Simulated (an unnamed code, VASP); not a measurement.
**Cl: VASP beside the unnamed code**

```
Cl
1.0
     3.15271   -2.30836    0.03057
     3.07986    2.20690    0.09423
     0.16520    0.11737    8.21895
Cl
4
Direct
  0.14755 0.86623 0.10609
  0.61489 0.38358 0.39433
  0.84726 0.15151 0.89543
  0.39030 0.59868 0.60416
```

Change from the starting cell: all atoms moved at random, cell strained at random.

Alike in both runs: task single point; functional PBEsol; k mesh 8 × 8 × 4; occupations gaussian, width 0.02 eV; no spin polarisation.

|  | VASP | unnamed code |
| --- | --- | --- |
| version | VASP 6.6.1 | unnamed code |
| potentials or method | VASP PAW PBE potentials, release 64 (Cl) | scalar-relativistic, plane waves, PAW |
| plane-wave cutoff (eV) | 520 | 420 |
| valence electrons in the cell | 28 | 28 |

The unnamed code gave:

- gap on the k mesh at the Fermi level (eV): 1.82
- least direct gap on the mesh (eV): 1.92
- pressure (GPa): -2.4
- traceless stress, the component that is largest in VASP (GPa): 2.77
- rms of the force components (eV/Å): 0.635

Task: Which values does VASP return?

Result: gap on the k mesh at the Fermi level (eV): 1.86; least direct gap on the mesh (eV): 1.95; pressure (GPa): -2.7; traceless stress, the component that is largest in VASP (GPa): 2.95; rms of the force components (eV/Å): 0.675.

VASP's potentials were made for PBE, not for PBEsol. Atom by atom the forces differ by 0.070 eV/Å (rms over components). The functional is the same, so the differences come from potentials, cutoffs and numerics.

Run times:

- unnamed code: 58 s of wall time on 1 thread (processor not recorded), started by `dft run input.yaml --threads 1 --pin off --max-ram 1331MiB --backend cpu --events-out ev --progress --plain --runs-dir out`.

Each time is that of a single run on a host shared with other jobs, which can slow it. A time includes anything else that the run computed. The unnamed code was a development build.
